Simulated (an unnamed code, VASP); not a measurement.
## Li3ScCl3 in VASP and in the unnamed code

```
CELL_PARAMETERS angstrom
3.50610 0.00000 0.00000
-1.75305 3.03637 0.00000
0.00000 0.00000 17.18498
ATOMIC_POSITIONS crystal
Li 0.00000 0.00000 0.81250
Li 0.00000 0.00000 0.31250
Li 0.33333 0.66667 0.97920
Li 0.66667 0.33333 0.47920
Li 0.33333 0.66667 0.64580
Li 0.66667 0.33333 0.14580
Sc 0.33333 0.66667 0.25000
Sc 0.66667 0.33333 0.75000
Cl 0.00000 0.00000 0.68750
Cl 0.00000 0.00000 0.18750
Cl 0.33333 0.66667 0.85420
Cl 0.66667 0.33333 0.35420
Cl 0.33333 0.66667 0.52080
Cl 0.66667 0.33333 0.02080
```

Alike in both runs: task relaxation of cell and atoms; functional PBE; k mesh 6 × 6 × 1; occupations gaussian, width 0.1 eV; no spin polarisation.

|  | VASP | unnamed code |
| --- | --- | --- |
| version | VASP 6.6.1 | unnamed code |
| potentials or method | VASP PAW PBE potentials, release 64 (Li_sv, Sc_sv, Cl) | scalar-relativistic, plane waves, PAW |
| plane-wave cutoff (eV) | 600 | 420 |
| valence electrons in the cell | 82 | 82 |

|  | VASP | unnamed code | unnamed code less VASP |
| --- | --- | --- | --- |
| gap on the k mesh at the Fermi level, each at its own relaxed structure (eV) | none | none | - |
| relaxed volume (Å³/atom) | 20.01 | 20.83 | +0.818 |
| relaxed length of the cell vector where the two differ most in proportion (Å) | 24.073 | 25.751 | +1.6783 |

A gap of «none» marks a metal or a gap that the smearing closes. One of these differences is far larger than is usual between the two programs; its cause wasn't traced.

The k mesh is coarse, so the values compare programs but aren't converged. Noted on VASP's run: the cutoff is under 1.25 times that of the potentials, so the pressure is a little rough; the volume moved by over 15 %.

Run times:

- unnamed code: 208 s of wall time on 1 thread of an Arm Neoverse V1, started by `dft run input.yaml --threads 1 --pin off --max-ram 2560MiB --backend cpu --events-out ev --progress --plain --runs-dir out`.

Each run was timed once on a host shared with other jobs, which can slow it. The unnamed code's time covers its whole relaxation, of 19 steps. The unnamed code was a development build. These times show the scale of the cost.
